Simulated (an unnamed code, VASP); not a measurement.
# PbO in VASP and in the unnamed code

```
CELL_PARAMETERS angstrom
1.83056 1.05688 2.98871
-1.83056 1.05688 2.98871
0.00000 -2.11375 2.98871
ATOMIC_POSITIONS crystal
Pb 0.00000 0.00000 0.00000
O 0.50000 0.50000 0.50000
```

Alike in both runs: functional PBEsol; k mesh 12 × 12 × 12; occupations gaussian, width 0.02 eV; no spin polarisation.

The unnamed code relaxed the structure, and its values are those at the end. VASP's run is a single point on that final structure, the one shown.

```csv
,VASP,unnamed code
version,VASP 6.6.1,unnamed code
potentials or method,"VASP PAW PBE potentials, release 64 (Pb_d, O)","scalar-relativistic, plane waves, PAW"
plane-wave cutoff (eV),520,420
valence electrons in the cell,20,20
```

VASP gave:

| Quantity | Value |
| --- | --- |
| gap on the k mesh at the Fermi level (eV) | 0.53 |
| least direct gap on the mesh (eV) | 0.55 |
| pressure (GPa) | -0.1 |

Task: What did the unnamed code give for the same quantities?

Result: gap on the k mesh at the Fermi level (eV): 0.53; least direct gap on the mesh (eV): 0.55; pressure (GPa): 0.0.

VASP's potentials were made for PBE, not for PBEsol. The functional is the same, so the differences come from potentials, cutoffs and numerics.

Neither program's run includes spin-orbit coupling.

Time and hardware:

- unnamed code: 8.3 s of wall time on 1 thread of an Intel Xeon Platinum 8488C (Sapphire Rapids), started by `dft run input.yaml --threads 1 --pin off --max-ram 2560MiB --backend cpu --events-out ev --progress --plain --runs-dir out`.

Each time is that of a single run on a host shared with other jobs, which can slow it. The unnamed code's time covers its whole relaxation, of 2 steps. The unnamed code was a development build. These times show the scale of the cost.
